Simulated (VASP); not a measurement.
# HfB2 (P6/mmm) in VASP: single point with LDA+U

Aim: the single point of HfB2 with LDA+U.

All numbers are computed with VASP 6.6.1; they aren't measurements. Logs are shortened: lines on timing, memory, paths and dates and some standing lists are left out, and cuts for length are marked.

### 1 The cell of the first run

It takes space group P6/mmm (No. 191, hexagonal). The conventional cell has a = 3.109 Å, b = 3.109 Å, c = 3.474 Å, α = 90.00°, β = 90.00°, γ = 120.00°. Within 3.3 Å of Hf (site symmetry 6/mmm) lie 12 B at 2.50 Å and 6 Hf at 3.11 Å. B (site symmetry -6m2) has 3 B at 1.79 Å within 2.4 Å.

### 2 Single point, LDA+U, non-collinear spin, typed start

The input, INCAR:

```
PREC = Accurate
ENCUT = 520
EDIFF = 1E-7
ISMEAR = -1
SIGMA = 0.1
LREAL = F
LASPH = T
NELM = 150
ALGO = Normal
ISIF = 2
LWAVE = F
LCHARG = F
LNONCOLLINEAR = T
MAGMOM = 0.354 0.354 0 0 0 0 0 0 0
LORBIT = 11
LMAXMIX = 4
LDAU = T
LDAUTYPE = 2
LDAUL = 2 -1
LDAUU = 4.5 0
LDAUJ = 0 0
LDAUPRINT = 1
GGA = CA
NBANDS = 29
```

The input, KPOINTS:

```
regular mesh
0
Gamma
  8 8 6
```

The input, POSCAR:

```
HfB2
1.0
    3.1088549385      0.0000000048      0.0000000000
   -1.5544274651      2.6923473312      0.0000000000
    0.0000000000      0.0000000000      3.4738447624
Hf B
1 2
Direct
    0.0000000000      0.0000000000      0.0000000000
    0.6666666640      0.3333333321      0.5000000000
    0.3333333360      0.6666666679      0.5000000000
```

Potentials or basis: VASP PAW LDA potentials, release 64 (Hf_pv, B).

On the command line:

```sh
cat potpaw_LDA.64/Hf_pv/POTCAR potpaw_LDA.64/B/POTCAR > POTCAR
mpirun -np 1 vasp_ncl > vasp.out
```

OUTCAR:

```text
PREC = Accurate
   ENCUT = 520
   EDIFF = 1E-7
   ISMEAR = -1
   LREAL = F
   LASPH = T
   NELM = 150
   ISIF = 2
   LNONCOLLINEAR = T
   LORBIT = 11
   GGA = CA

 ion  position               nearest neighbor table
   1  0.000  0.000  0.000-   3 2.50   3 2.50   2 2.50   2 2.50   2 2.50   2 2.50   3 2.50   3 2.50
                             2 2.50   3 2.50   2 2.50   3 2.50
   2  0.667  0.333  0.500-   3 1.79   3 1.79   3 1.79   1 2.50   1 2.50   1 2.50   1 2.50   1 2.50
                             1 2.50
   3  0.333  0.667  0.500-   2 1.79   2 1.79   2 1.79   1 2.50   1 2.50   1 2.50   1 2.50   1 2.50
                             1 2.50

  LATTYP: Found a hexagonal cell.
 ALAT       =     3.1088549385
 C/A-ratio  =     1.1174032984

  Lattice vectors:

 A1 = (   3.1088549385,   0.0000000048,   0.0000000000)
 A2 = (  -1.5544274651,   2.6923473312,   0.0000000000)
 A3 = (   0.0000000000,   0.0000000000,   3.4738447624)

Analysis of symmetry for initial positions (statically):
=====================================================================
 Subroutine PRICEL returns:
 Original cell was already a primitive cell.

 Routine SETGRP: Setting up the symmetry group for a
 hexagonal supercell.

 Subroutine GETGRP returns: Found 24 space group operations
 (whereof 24 operations were pure point group operations)
 out of a pool of 24 trial point group operations.

The static configuration has the point symmetry D_6h.

Analysis of symmetry for dynamics (positions and initial velocities):
=====================================================================
 Subroutine PRICEL returns:
 Original cell was already a primitive cell.

 Routine SETGRP: Setting up the symmetry group for a
 hexagonal supercell.

 Subroutine GETGRP returns: Found 24 space group operations
 (whereof 24 operations were pure point group operations)
 out of a pool of 24 trial point group operations.

The dynamic configuration has the point symmetry D_6h.

Analysis of structural, dynamic, and magnetic symmetry:
=====================================================================
 Subroutine PRICEL returns:
 Original cell was already a primitive cell.

 Routine SETGRP: Setting up the symmetry group for a
 hexagonal supercell.

 Subroutine GETGRP returns: Found  2 space group operations
 (whereof  2 operations were pure point group operations)
[... 197 lines left out ...]
  o =  0.1890  v =  0.5414  0.0000 -0.0000 -0.0000 -0.2062  0.3807  0.0000 -0.0000 -0.0000 -0.4328      0.0000 -0.0000  0.0000 -0.0000  0.4037  0.3886 -0.0000 -0.0000 -0.0000  0.1349

 number of electron      15.9999999 magnetization       0.0000268      0.0000276      0.0000006

 Free energy of the ion-electron system (eV)
  ---------------------------------------------------
  ext. energy  EPLUGINS =         0.00000000
  ---------------------------------------------------
  free energy    TOTEN  =       -25.53158382 eV

  energy without entropy =      -25.52051651  energy(sigma->0) =      -25.52605017

 E-fermi :   8.5279     XC(G=0): -12.8282

 val. band max:        8.3929673816   @ k =   0.1250  -0.0000   0.3333
 cond. band min:       8.5568329616   @ k =   0.3750   0.1250   0.0000
 fundamental gap:      0.1638655801
 Fermi energy:         8.5278995027

 k-point     1 :       0.0000    0.0000    0.0000
  band No.  band energies     occupation
      1     -23.0623      1.00000
      2     -23.0622      1.00000
      3     -22.5228      1.00000
      4     -22.5228      1.00000
      5     -22.5228      1.00000
      6     -22.5228      1.00000
[... 733 lines left out ...]
     27      17.4264      0.00000
     28      17.4264      0.00000

 [... further k-points ...]

 [bands above 28 left out]

------------------------ aborting loop because EDIFF is reached ----------------------------------------

  FORCE on cell =-STRESS in cart. coord.  units (eV):
  Direction    XX          YY          ZZ          XY          YZ          ZX
  --------------------------------------------------------------------------------------
  -------------------------------------------------------------------------------------
  Total        1.6828477      1.6828485      1.7923555      0.0000010     -0.0000002      0.0000005
  in kB       92.7285458     92.7285895     98.7626606      0.0000529     -0.0000138      0.0000289
  external PRESSURE =      94.7399320 kB  Pullay stress =       0.0000000 kB

 VOLUME and BASIS-vectors are now :
 -----------------------------------------------------------------------------
  energy-cutoff  :      520.00
  volume of cell :       29.08
      direct lattice vectors                 reciprocal lattice vectors
     3.108854938  0.000000005  0.000000000     0.321661840  0.185711551  0.000000000
    -1.554427465  2.692347331  0.000000000    -0.000000001  0.371423103  0.000000000
     0.000000000  0.000000000  3.473844762     0.000000000  0.000000000  0.287865483

 POSITION                                       TOTAL-FORCE (eV/Angst)
 -----------------------------------------------------------------------------------
      0.00000      0.00000      0.00000         0.000000      0.000000      0.000000
      1.55443      0.89745      1.73692         0.000001      0.000000      0.000001
      0.00000      1.79490      1.73692        -0.000001     -0.000000     -0.000001
 -----------------------------------------------------------------------------------
    total drift:                                0.000000      0.000000     -0.000000

  FREE ENERGIE OF THE ION-ELECTRON SYSTEM (eV)
  ---------------------------------------------------
  free  energy   TOTEN  =       -25.5315838213 eV

  energy  without entropy=      -25.5205165134  energy(sigma->0) =      -25.52605017

 total charge

# of ion       s       p       d       tot
------------------------------------------
    1        0.323   6.652   1.740   8.715
    2        0.668   1.332   0.000   2.000
    3        0.668   1.332   0.000   2.000
--------------------------------------------------
tot          1.658   9.316   1.740  12.714

 magnetization (x)

# of ion       s       p       d       tot
------------------------------------------
    1       -0.000  -0.000   0.000   0.000
    2       -0.000  -0.000   0.000  -0.000
    3       -0.000  -0.000   0.000  -0.000
--------------------------------------------------
tot         -0.000  -0.000   0.000   0.000

 magnetization (y)

# of ion       s       p       d       tot
------------------------------------------
    1       -0.000  -0.000   0.000   0.000
    2       -0.000  -0.000   0.000  -0.000
    3       -0.000  -0.000   0.000  -0.000
--------------------------------------------------
tot         -0.000  -0.000   0.000   0.000

 magnetization (z)

# of ion       s       p       d       tot
------------------------------------------
    1        0.000   0.000   0.000   0.000
    2       -0.000  -0.000   0.000  -0.000
    3       -0.000  -0.000   0.000  -0.000
--------------------------------------------------
tot          0.000  -0.000   0.000  -0.000
```

Run time: 2.1 min. Hardware: 1 thread of Intel Xeon 6975P-C (Granite Rapids), shared host; peak memory 0.35 GiB.

What came out:

| Quantity | Value |
| --- | --- |
| Free energy | -25.5316 eV |
| Pressure | 9.5 GPa |
| Band gap on the k mesh | zero (bands 16 and 17 overlap by 0.86 eV) |
| Net moment | 0.00 μB per cell |
| Valence electrons inside the program's atomic spheres | Hf 8.71; B 2.00 |

Levels at points of the mesh, in eV from the Fermi level:
```csv
k point,band 14,band 15,band 16,band 17,band 18,band 19
"(0.00, 0.00, 0.00)",-3.07,-3.07,-3.07,4.36,4.36,4.36
"(0.50, 0.00, 0.00)",-3.83,-2.91,-2.91,1.65,1.65,2.96
"(0.00, 0.50, 0.00)",-3.83,-2.91,-2.91,1.65,1.65,2.96
"(0.50, 0.50, 0.00)",-3.83,-2.91,-2.91,1.65,1.65,2.96
"(0.00, 0.00, 0.50)",-1.54,0.41,0.41,0.41,0.41,1.12
"(0.50, 0.00, 0.50)",-5.00,-3.13,-3.13,3.78,3.78,4.25
"(0.00, 0.50, 0.50)",-5.00,-3.13,-3.13,3.78,3.78,4.25
"(0.50, 0.50, 0.50)",-5.00,-3.13,-3.13,3.78,3.78,4.25
```

Moments on the atoms (μB; x, y, z):
```
Hf  0.00 0.00 0.00
B   0.00 0.00 0.00
B   0.00 0.00 0.00
```

Caveat: the cell stands under pressure; spin-orbit coupling is left out, which moves the levels of the heavy elements; the U is typed as a test and isn't derived for this compound.

The gap in the log of VASP goes by the Fermi energy; the results here count the filled bands.